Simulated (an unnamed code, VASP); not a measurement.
## One calculation of MgTl2Se2, two programs

File INCAR:

```
PREC = Accurate ; ENCUT = 600
EDIFF = 1E-7 ; ISMEAR = 0
SIGMA = 0.1 ; LREAL = False
LASPH = True ; NELM = 60
ALGO = Normal ; ISIF = 3
LWAVE = False ; LCHARG = False
GGA = PE ; IBRION = 2
NSW = 90 ; EDIFFG = -0.04
```

The input KPOINTS:

```
Automatic mesh
0
Gamma
  4 4 4
```

POSCAR

```
MgTl2Se2
1.0
    4.3667124200      0.0000000000      0.0000000000
    0.0000000000      4.3667124200      0.0000000000
    0.0000000000      0.0000000000      5.0597277300
Mg Tl Se
1 2 2
Direct
    0.0000000000      0.0000000000      0.5000000000
    0.0000000000      0.5000000000      0.5000000000
    0.5000000000      0.0000000000      0.5000000000
    0.0000000000      0.0000000000      0.0000000000
    0.5000000000      0.5000000000      0.0000000000
```

Input for the unnamed code:

```yaml
crystal:
  lattice:
    - [4.36671242, 0.0, 0.0]
    - [0.0, 4.36671242, 0.0]
    - [0.0, 0.0, 5.05972773]
  atoms:
    - { symbol: Mg, position: [0.0, 0.0, 0.5] }
    - { symbol: Tl, position: [0.0, 0.5, 0.5] }
    - { symbol: Tl, position: [0.5, 0.0, 0.5] }
    - { symbol: Se, position: [0.0, 0.0, 0.0] }
    - { symbol: Se, position: [0.5, 0.5, 0.0] }
basis:
  ecutwfc: 420
kpoints:
  mp_grid: { grid: [4, 4, 4] }
hamiltonian:
  xc: pbe
scf:
  occupations: { method: gaussian, width: 0.1 }
  lower_state_search: "off"
output:
  forces: true
  stress: true
  eigenvalues: true
relax:
  adjacent_minimum: "off"
  f_tol: 0.04
  max_steps: 70
  cell: { stress_tol: 0.4 }
```

Alike in both runs: task relaxation of cell and atoms; functional PBE; k mesh 4 × 4 × 4; occupations gaussian, width 0.1 eV; no spin polarisation.

```csv
,VASP,unnamed code
version,VASP 6.6.1,unnamed code
potentials or method,"VASP PAW PBE potentials, release 64 (Mg, Tl_d, Se), cutoff 600 eV","scalar-relativistic, plane waves, PAW"
valence electrons in the cell,40,68
```

|  | VASP | unnamed code | unnamed code less VASP |
| --- | --- | --- | --- |
| gap on the k mesh at the Fermi level, each at its own relaxed structure (eV) | none | none | - |
| relaxed volume (Å³/atom) | 32.31 | 32.33 | +0.017 |
| relaxed cell length with the largest relative difference (Å) | 4.682 | 4.672 | -0.0099 |

A gap of «none» marks a metal or a gap that the smearing closes. VASP's potentials hold 40 valence electrons a cell and the unnamed code's 68, so a difference there can come from the potentials and not from the codes.

Spin-orbit coupling is off throughout. Noted on VASP's run: the volume moved by over 15 %.

Run times:

- unnamed code: 154 s of wall time on 1 thread of an Arm Neoverse N1, started by `dft run input.yaml --threads 1 --pin off --max-ram 2560MiB --backend cpu --events-out ev --progress --plain --runs-dir out`.

Each time is that of a single run on a host shared with other jobs, which can slow it. The unnamed code's time covers its whole relaxation, of 14 steps. The unnamed code was a development build. These times show the scale of the cost.
